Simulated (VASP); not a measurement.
# PbSe (Fm-3m) in VASP: notebook

Aim: see how the results for PbSe move with the level of theory and the settings. Levels: HSE06, PBE0. Tasks: single point.

All numbers are computed with VASP 6.6.1; they aren't measurements. Logs are shortened: lines on timing, memory, paths and dates and some standing lists are left out, and cuts for length are marked.

## 1. The cell of the first run

Symmetry: Fm-3m, No. 225, cubic system. The conventional cell has a = 6.177 Å, b = 6.177 Å, c = 6.177 Å, α = 90.00°, β = 90.00°, γ = 90.00°. Within 4.1 Å of Pb (site symmetry m-3m) lie 6 Se at 3.09 Å. Se (site symmetry m-3m) has 6 Pb at 3.09 Å within 4.1 Å.

## 2. Single point, HSE06

File POSCAR:

```
PbSe
1.0
    0.0000000000      3.0887022195      3.0887022195
    3.0887022195      0.0000000000      3.0887022195
    3.0887022195      3.0887022195      0.0000000000
Pb Se
1 1
Direct
    0.0000000000      0.0000000000      0.0000000000
    0.5000000000      0.5000000000      0.5000000000
```

File INCAR.step1:

```
  ALGO = Normal
  EDIFF = 1E-5
  ENCUT = 520
  GGA = PE
  ISIF = 2
  ISMEAR = 0
  KPAR = 2
  LASPH = True
  LREAL = False
  LWAVE = True
  NBANDS = 17
  NELM = 60
  PREC = Accurate
  SIGMA = 0.01
```

File INCAR.step2:

```
  ALGO = Normal
  EDIFF = 1E-6
  ENCUT = 520
  GGA = PE
  HFSCREEN = 0.2079
  ISIF = 2
  ISMEAR = 0
  ISTART = 1
  KPAR = 2
  LASPH = True
  LCHARG = True
  LHFCALC = True
  LREAL = False
  LVHAR = True
  LWAVE = False
  NBANDS = 17
  NELM = 60
  PREC = Accurate
  PRECFOCK = Normal
  SIGMA = 0.01
```

File KPOINTS:

```
k-points
0
Gamma
  6 6 6
```

Potentials or basis: VASP PAW PBE potentials, release 64 (Pb_d, Se).

Run with:

```bash
$ cat potpaw_PBE.64/Pb_d/POTCAR potpaw_PBE.64/Se/POTCAR > POTCAR
$ cp INCAR.step1 INCAR
$ mpirun -np 2 vasp_std > vasp.out
$ cp INCAR.step2 INCAR
$ mpirun -np 2 vasp_std > vasp.out
```

OUTCAR:

```text
EDIFF = 1E-6
   ENCUT = 520
   GGA = PE
   HFSCREEN = 0.2079
   ISIF = 2
   ISMEAR = 0
   ISTART = 1
   LASPH = True
   LHFCALC = True
   LREAL = False
   NELM = 60
   PREC = Accurate
   PRECFOCK = Normal

 ion  position               nearest neighbor table
   1  0.000  0.000  0.000-   2 3.09   2 3.09   2 3.09   2 3.09   2 3.09   2 3.09
   2  0.500  0.500  0.500-   1 3.09   1 3.09   1 3.09   1 3.09   1 3.09   1 3.09

  LATTYP: Found a face centered cubic cell.
 ALAT       =     6.1774044390

  Lattice vectors:

 A1 = (   0.0000000000,   3.0887022195,   3.0887022195)
 A2 = (   3.0887022195,   0.0000000000,   3.0887022195)
 A3 = (   3.0887022195,   3.0887022195,   0.0000000000)

Analysis of symmetry for initial positions (statically):
=====================================================================
 Subroutine PRICEL returns:
 Original cell was already a primitive cell.

 Routine SETGRP: Setting up the symmetry group for a
 face centered cubic supercell.

 Subroutine GETGRP returns: Found 48 space group operations
 (whereof 48 operations were pure point group operations)
 out of a pool of 48 trial point group operations.

The static configuration has the point symmetry O_h .

Analysis of symmetry for dynamics (positions and initial velocities):
=====================================================================
 Subroutine PRICEL returns:
 Original cell was already a primitive cell.

 Routine SETGRP: Setting up the symmetry group for a
 face centered cubic supercell.

 Subroutine GETGRP returns: Found 48 space group operations
 (whereof 48 operations were pure point group operations)
 out of a pool of 48 trial point group operations.

The dynamic configuration has the point symmetry O_h .

 Subroutine INISYM returns: Found 48 space group operations
 (whereof 48 operations are pure point group operations),
 and found     1 'primitive' translations

----------------------------------------------------------------------------------------

                                     Primitive cell

  volume of cell :      58.9329

  direct lattice vectors                    reciprocal lattice vectors
[... 80 lines left out ...]
   EDIFFG = 0.1E-04   stopping-criterion for IOM
   NSW    =      0    number of steps for IOM
   IBRION =     -1    ionic relax: 0-MD 1-quasi-New 2-CG
   NFREE  =      0    steps in history (QN), initial steepest desc. (CG)
   ISIF   =      2    stress and relaxation
   ISYM   =      3    0-nonsym 1-usesym 2-fastsym
   POTIM  = 0.5000    time-step for ionic-motion
   TEBEG  =    0.0;   TEEND  =   0.0 temperature during run
   PSTRESS=    0.0 pullay stress
   NELECT =      20.0000    total number of electrons
   NUPDOWN=      -1.0000    fix difference up-down
   EMIN   =  10.00;   EMAX   =-10.00  energy-range for DOS
   EFERMI =   0.00;   METHOD = LEGACY
   ISMEAR =     0;   SIGMA  =   0.01  broadening in eV -4-tet -1-fermi 0-gaus
   EFERMI_NEDOS =   21; number of points for ismear=-14 and -15
   IALGO  =     38    algorithm
   IMIX   =      1    mixing-type and parameters
     AMIX     =   0.40;   BMIX     =  1.00
     AMIX_MAG =   1.60;   BMIX_MAG =  1.00
  volume/ion in A,a.u.               =      29.47       198.85
  Fermi-wavevector in a.u.,A,eV,Ry     =   1.141911  2.157898 17.741452  1.303960
  Thomas-Fermi vector in A             =   2.278610
   LORBIT       =      0    0 simple, 1 ext, 2 COOP (PROOUT), +10 PAW based schemes
   GGA     = PE    functional components
   LHFCALC =     T    Hartree Fock is set to
   PRECFOCK=normal    Normal, Fast or Accurate (Low or Medium for compatibility)
   ENCUT4O =  -1.0   cutoff for four orbital integrals eV
   NKREDX  =     1    reduce k-point grid by
   NKREDY  =     1    reduce k-point grid by
   NKREDZ  =     1    reduce k-point grid by
   AEXX    =    0.2500 exact exchange contribution
   HFSCREEN=    0.2079 screening length (either q_TF or 0.3 A-1)
   HFSCREENC=   0.2079 screening length for correlation (either q_TF or 0.3 A-1)
   ENCUTFOCK=  -1.0 apply spherical cutoff to Coloumb kernel
   IVDW    =     0    specifies the selected vdW correction
   LEPSILON=     F    determine dielectric tensor
   LRPA    =     F    only Hartree local field effects (RPA)
 non-spin polarized calculation
 Gauss-broadening in eV      SIGMA  =   0.01
  energy-cutoff  :      520.00
  volume of cell :       58.93
 maximum number of plane-waves:      1600
  NGX = 28; NGY = 28; NGZ = 28

 number of electron      19.9999993 magnetization

 Free energy of the ion-electron system (eV)
  ---------------------------------------------------
  ext. energy  EPLUGINS =         0.00000000
  ---------------------------------------------------
  free energy    TOTEN  =        -9.73836017 eV

  energy without entropy =       -9.73836017  energy(sigma->0) =       -9.73836017

 E-fermi :   4.5310     XC(G=0):  -7.8304

 val. band max:        4.4227770246   @ k =   0.5000   0.0000   0.0000
 cond. band min:       5.2261761421   @ k =   0.5000   0.0000   0.0000
 fundamental gap:      0.8033991175
 Fermi energy:         4.5310283793

 k-point     1 :       0.0000    0.0000    0.0000
  band No.  band energies     occupation
      1     -14.1424      2.00000
      2     -14.1424      2.00000
      3     -14.1383      2.00000
      4     -14.1383      2.00000
      5     -14.1383      2.00000
      6     -10.3443      2.00000
[... 297 lines left out ...]
      4     -14.1132      2.00000
      5     -14.0986      2.00000
      6      -8.8396      2.00000
[... 9 lines left out ...]
     16      16.9401      0.00000
     17      18.0514      0.00000

------------------------ aborting loop because EDIFF is reached ----------------------------------------

  FORCE on cell =-STRESS in cart. coord.  units (eV):
  Direction    XX          YY          ZZ          XY          YZ          ZX
  --------------------------------------------------------------------------------------
  -------------------------------------------------------------------------------------
  Total       -0.1019336     -0.1019336     -0.1019336     -0.0000000     -0.0000000      0.0000000
  in kB       -2.7712137     -2.7712137     -2.7712137     -0.0000000     -0.0000000      0.0000000
  external PRESSURE =      -2.7712137 kB  Pullay stress =       0.0000000 kB

 VOLUME and BASIS-vectors are now :
 -----------------------------------------------------------------------------
  energy-cutoff  :      520.00
  volume of cell :       58.93
      direct lattice vectors                 reciprocal lattice vectors
     0.000000000  3.088702220  3.088702220    -0.161880286  0.161880286  0.161880286
     3.088702220  0.000000000  3.088702220     0.161880286 -0.161880286  0.161880286
     3.088702220  3.088702220  0.000000000     0.161880286  0.161880286 -0.161880286

 POSITION                                       TOTAL-FORCE (eV/Angst)
 -----------------------------------------------------------------------------------
      0.00000      0.00000      0.00000        -0.000000     -0.000000     -0.000000
      3.08870      3.08870      3.08870         0.000000      0.000000      0.000000
 -----------------------------------------------------------------------------------
    total drift:                                0.000002      0.000012      0.000001

  FREE ENERGIE OF THE ION-ELECTRON SYSTEM (eV)
  ---------------------------------------------------
  free  energy   TOTEN  =        -9.7383601671 eV

  energy  without entropy=       -9.7383601671  energy(sigma->0) =       -9.73836017
```

OUTCAR.step1:

```text
EDIFF = 1E-5
   ENCUT = 520
   GGA = PE
   ISIF = 2
   ISMEAR = 0
[... 530 lines left out ...]
 -----------------------------------------------------------------------------------
      0.00000      0.00000      0.00000         0.000000     -0.000000     -0.000000
      3.08870      3.08870      3.08870        -0.000000      0.000000      0.000000
 -----------------------------------------------------------------------------------
    total drift:                                0.000000     -0.000000     -0.000000

  FREE ENERGIE OF THE ION-ELECTRON SYSTEM (eV)
  ---------------------------------------------------
  free  energy   TOTEN  =        -8.1977621229 eV

  energy  without entropy=       -8.1977621229  energy(sigma->0) =       -8.19776212
```

OSZICAR.step1:

```text
N       E                     dE             d eps       ncg     rms          rms(c)
DAV:   1     0.159518451052E+03    0.15952E+03   -0.94227E+03   544   0.121E+03
DAV:   2     0.303106809717E+01   -0.15649E+03   -0.15213E+03   562   0.310E+02
DAV:   3    -0.824904763401E+01   -0.11280E+02   -0.11210E+02   742   0.895E+01
DAV:   4    -0.849524213610E+01   -0.24619E+00   -0.24605E+00   630   0.149E+01
DAV:   5    -0.850346810072E+01   -0.82260E-02   -0.82256E-02   797   0.264E+00    0.273E+00
DAV:   6    -0.819879074397E+01    0.30468E+00   -0.76902E-01   789   0.581E+00    0.151E+00
DAV:   7    -0.819465446581E+01    0.41363E-02   -0.12416E-01   674   0.166E+00    0.853E-01
DAV:   8    -0.819826894825E+01   -0.36145E-02   -0.14432E-02   628   0.127E+00    0.195E-01
DAV:   9    -0.819766778484E+01    0.60116E-03   -0.31343E-03   819   0.523E-01    0.564E-02
DAV:  10    -0.819775494173E+01   -0.87157E-04   -0.23422E-04   602   0.885E-02    0.199E-02
DAV:  11    -0.819776212289E+01   -0.71812E-05   -0.54042E-05   718   0.744E-02
   1 F= -.81977621E+01 E0= -.81977621E+01  d E =-.619477E-32
```

Wall time 24 min (2 MPI ranks of Intel Xeon 6975P-C (Granite Rapids), shared host); peak memory 0.3 GiB.

What came out:

```
Free energy            : -9.7384 eV
Pressure               : -0.3 GPa
Band gap on the k mesh : 0.80 eV
```

Caveat: the PAW data sets were made with another functional, which shifts forces and pressure a little; spin-orbit coupling is left out, which moves the levels of the heavy elements. A k mesh can miss the band edges.

## 3. Single point, PBE0

POSCAR is that of step 2.

File INCAR.step1:

```
SYSTEM = PbSe
ALGO = Normal
EDIFF = 1E-5
ENCUT = 520
GGA = PE
ISIF = 2
ISMEAR = 0
KPAR = 2
LASPH = .TRUE.
LCHARG = .FALSE.
LREAL = .FALSE.
LWAVE = .TRUE.
NBANDS = 17
NELM = 60
PREC = Accurate
SIGMA = 0.01
```

File INCAR.step2:

```
SYSTEM = PbSe
AEXX = 0.25
ALGO = Normal
EDIFF = 1E-7
ENCUT = 520
GGA = PE
ISIF = 2
ISMEAR = 0
ISTART = 1
KPAR = 2
LASPH = .TRUE.
LCHARG = .FALSE.
LHFCALC = .TRUE.
LREAL = .FALSE.
LWAVE = .FALSE.
NBANDS = 17
NELM = 60
PREC = Accurate
PRECFOCK = Normal
SIGMA = 0.01
```

File KPOINTS:

```
k-points
0
G
  6 6 6
  0 0 0
```

Potentials or basis: VASP PAW PBE potentials, release 64 (Pb_d, Se).

Run with:

```bash
$ cat potpaw_PBE.64/Pb_d/POTCAR potpaw_PBE.64/Se/POTCAR > POTCAR
$ cp INCAR.step1 INCAR
$ mpirun -np 2 vasp_std > vasp.out
$ cp INCAR.step2 INCAR
$ mpirun -np 2 vasp_std > vasp.out
```

It took 26 min on 2 MPI ranks of Intel Xeon 6975P-C (Granite Rapids), shared host; peak memory 0.21 GiB.

Results (log left out):

- Free energy: -10.7434 eV
- Pressure: -0.3 GPa
- Band gap on the k mesh: 1.39 eV

Levels at points of the mesh, in eV from the valence-band top:
| k point | band 8 | band 9 | band 10 | band 11 | band 12 | band 13 |
| --- | --- | --- | --- | --- | --- | --- |
| (0.00, 0.00, 0.00) | -2.11 | -2.11 | -2.11 | 6.12 | 6.12 | 6.12 |
| (0.50, 0.00, 0.00) | -1.67 | -1.67 | 0.00 | 1.39 | 2.86 | 2.86 |
| (0.50, 0.50, 0.00) | -5.46 | -3.57 | -3.57 | 4.93 | 7.07 | 7.07 |

Caveat: the PAW data sets were made with another functional, which shifts forces and pressure a little; spin-orbit coupling is left out, which moves the levels of the heavy elements. A k mesh can miss the band edges.
